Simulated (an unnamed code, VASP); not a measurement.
# Hg in VASP and in the unnamed code

INCAR

```
PREC = Accurate ; ENCUT = 520
EDIFF = 1E-7 ; ISMEAR = 0
SIGMA = 0.15 ; LREAL = F
LASPH = T ; NELM = 60
ALGO = Fast ; ISIF = 2
LWAVE = F ; LCHARG = T
GGA = PE ; IVDW = 12
LELF = T ; LVHAR = T
NBANDS = 12
```

The input KPOINTS:

```
Automatic mesh
0
Gamma
  20 20 20
```

The input POSCAR:

```
Hg
1.0
    0.0000000000      2.5984451322      2.0267872031
    2.5984451322      0.0000000000      2.0267872031
    2.5984451322      2.5984451322      0.0000000000
Hg
1
Direct
    0.0000000000      0.0000000000      0.0000000000
```

Input for the unnamed code:

```yaml
crystal:
  lattice:
    - [0.0, 2.5984451322, 2.0267872031]
    - [2.5984451322, 0.0, 2.0267872031]
    - [2.5984451322, 2.5984451322, 0.0]
  atoms:
    - { symbol: Hg, position: [0.0, 0.0, 0.0] }
basis:
  ecutwfc: 420
kpoints:
  mp_grid: { grid: [20, 20, 20] }
hamiltonian:
  xc: pbe
  dispersion: d3bj
scf:
  occupations: { method: gaussian, width: 0.15 }
output:
  forces: true
  stress: true
  eigenvalues: true
```

Alike in both runs: task single point; functional PBE; dispersion D3(BJ); k mesh 20 × 20 × 20; occupations gaussian, width 0.15 eV; no spin polarisation.

|  | VASP | unnamed code |
| --- | --- | --- |
| version | VASP 6.6.1 | unnamed code |
| potentials or method | VASP PAW PBE potentials, release 64 (Hg) | scalar-relativistic, plane waves, PAW |
| plane-wave cutoff (eV) | 520 | 420 |
| valence electrons in the cell | 12 | 20 |

The unnamed code gave:

```
gap on the k mesh at the Fermi level (eV)                     : none
pressure (GPa)                                                : -1.3
traceless stress, the component that is largest in VASP (GPa) : -0.08
```

**Question.** Estimate VASP's values.

**Answer.** gap on the k mesh at the Fermi level (eV): none; pressure (GPa): -1.2; traceless stress, the component that is largest in VASP (GPa): -0.07.

A gap of «none» marks a metal or a gap that the smearing closes. VASP's potentials hold 12 valence electrons a cell and the unnamed code's 20, so a difference there can come from the potentials and not from the codes.

Neither program's run includes spin-orbit coupling.

Time and hardware:

|  | VASP | unnamed code |
| --- | --- | --- |
| wall time | not given | 5 s |
| run on | 1 core | 1 thread |
| processor | Intel Xeon 6975P-C (Granite Rapids) | not recorded |
| launch command | `mpirun -np 1 vasp_std > vasp.out` | `dft run input.yaml --threads 1 --pin off --max-ram 1228MiB --backend cpu --events-out ev --progress --plain --runs-dir out` |

Each run was timed once on a host shared with other jobs, which can slow it. A run may also have computed things that aren't shown. The unnamed code was a development build.
